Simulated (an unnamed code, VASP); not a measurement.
**BH2: VASP beside the unnamed code**

The input INCAR:

```
SYSTEM = BH2
PREC = Accurate
ENCUT = 520
EDIFF = 1E-6
ISMEAR = 0
SIGMA = 0.005
LREAL = .FALSE.
LASPH = .TRUE.
NELM = 150
ALGO = Normal
ISIF = 2
LWAVE = .FALSE.
LCHARG = .FALSE.
ISPIN = 2
MAGMOM = 1 0 0
LORBIT = 11
GGA = PE
IBRION = 2
NSW = 100
EDIFFG = -0.01
ISYM = 0
```

File KPOINTS:

```
Automatic mesh
0
G
  1 1 1
  0 0 0
```

The input POSCAR:

```
BH2
1.0
   15.0000000000      0.0000000000      0.0000000000
    0.0000000000     15.5000000000      0.0000000000
    0.0000000000      0.0000000000     16.0000000000
B H
1 2
Direct
    0.5011452656      0.4994289404      0.4755942317
    0.5662535290      0.5013349585      0.5105650230
    0.4326012054      0.4992361011      0.5138407453
```

Input for the unnamed code:

```yaml
crystal:
  lattice:
    - [15.0, 0.0, 0.0]
    - [0.0, 15.5, 0.0]
    - [0.0, 0.0, 16.0]
  atoms:
    - { symbol: B, position: [0.5011452656, 0.4994289404, 0.4755942317], spin: 1.0 }
    - { symbol: H, position: [0.566253529, 0.5013349585, 0.510565023] }
    - { symbol: H, position: [0.4326012054, 0.4992361011, 0.5138407453] }
  symmetry: { detect: false }
basis:
  ecutwfc: 420
kpoints:
  mp_grid: { grid: [1, 1, 1] }
hamiltonian:
  xc: pbe
scf:
  occupations: { method: gaussian, width: 0.005 }
output:
  forces: true
  eigenvalues: true
  populations: true
magnetization:
  spin_polarized: true
relax:
  adjacent_minimum: "off"
  f_tol: 0.01
  max_steps: 80
```

Alike in both runs: task relaxation of the atoms; functional PBE; k mesh 1 × 1 × 1; occupations gaussian, width 0.005 eV; collinear spin.

|  | VASP | unnamed code |
| --- | --- | --- |
| version | VASP 6.6.1 | unnamed code |
| potentials or method | VASP PAW PBE potentials, release 64 (B, H) | scalar-relativistic, plane waves, PAW |
| plane-wave cutoff (eV) | 520 | 420 |
| valence electrons in the cell | 5 | 5 |

|  | VASP | unnamed code | unnamed code less VASP |
| --- | --- | --- | --- |
| gap on the k mesh at the Fermi level, each at its own relaxed structure (eV) | 1.46 | 1.45 | -0.008 |
| net moment per atom (μB) | 0.33 | 0.33 | 0.000 |
| size of the moment on the site where the two differ most (μB) | 0.41 | 0.11 | -0.304 |

Site moments also hang on the region over which each program counts them.
